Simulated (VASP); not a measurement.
Write the native input for VASP 6.6.1 that does the following.

| Quantity | Value |
| --- | --- |
| Task | relaxation of cell and atoms |
| Functional | PBEsol |
| Potentials or basis | VASP PAW PBE potentials, release 64 (Au) |
| Cutoff | 500 eV |
| k mesh | 9 × 9 × 9 |
| Occupations | fermi-dirac, width 0.05 eV |
| Spin | no spin polarisation |
| Target pressure | 20 GPa |
| Dipole correction | no |
| Further INCAR settings | ALGO = Normal; EDIFF = 1e-07; IBRION = 2; EDIFFG = -0.02; NSW = 50; ISIF = 3 |

The structure of Au lies in POSCAR:

```
Au
1.0
    0.0000000000      2.0350000000      2.0350000000
    2.0350000000      0.0000000000      2.0350000000
    2.0350000000      2.0350000000      0.0000000000
Au
1
Direct
    0.0000000000      0.0000000000      0.0000000000
```

These files were run (other wordings do the same):

INCAR

```
PREC = Accurate ; ENCUT = 500
EDIFF = 1E-7 ; ISMEAR = -1
SIGMA = 0.05 ; LREAL = F
LASPH = T ; NELM = 120
ALGO = Normal ; ISIF = 3
LWAVE = F ; LCHARG = F
GGA = PS ; IBRION = 2
NSW = 50 ; EDIFFG = -0.02
PSTRESS = 200.0 ; GGA_COMPAT = F
NELMIN = 4
```

KPOINTS

```
Automatic mesh
0
Gamma
  9 9 9
```

Potentials or basis: VASP PAW PBE potentials, release 64 (Au).

Run with:

```console
$ cat potpaw_PBE.64/Au/POTCAR > POTCAR
$ mpirun -np 1 vasp_std > vasp.out
```

Results of the run:

```yaml
Relaxed_volume: 15.55 Å³/atom
Relaxed_cell: a = 2.802 Å, b = 2.802 Å, c = 2.802 Å, α = 60.00°, β = 60.00°, γ = 60.00°
Space_group_after_relaxing_to_0.1_Å: Fm-3m (No. 225)
Energy_change_on_relaxing_the_run_minimises_the_enthalpy: +80.6 meV/atom
Ionic_steps: 5
Pressure_after_relaxing: 20.0 GPa
Band_gap_on_the_k_mesh: zero (an odd number of electrons rules out a gap without spin polarisation)
```

Caveat: the cell is relaxed towards a set pressure, so the run minimises the enthalpy, not the energy; the PAW data sets were made with another functional, which shifts forces and pressure a little; spin-orbit coupling is left out, which moves the levels of the heavy elements.

Run time: 37 s on 1 thread of Intel Xeon 8259CL (shared host), peak memory 0.15 GiB.
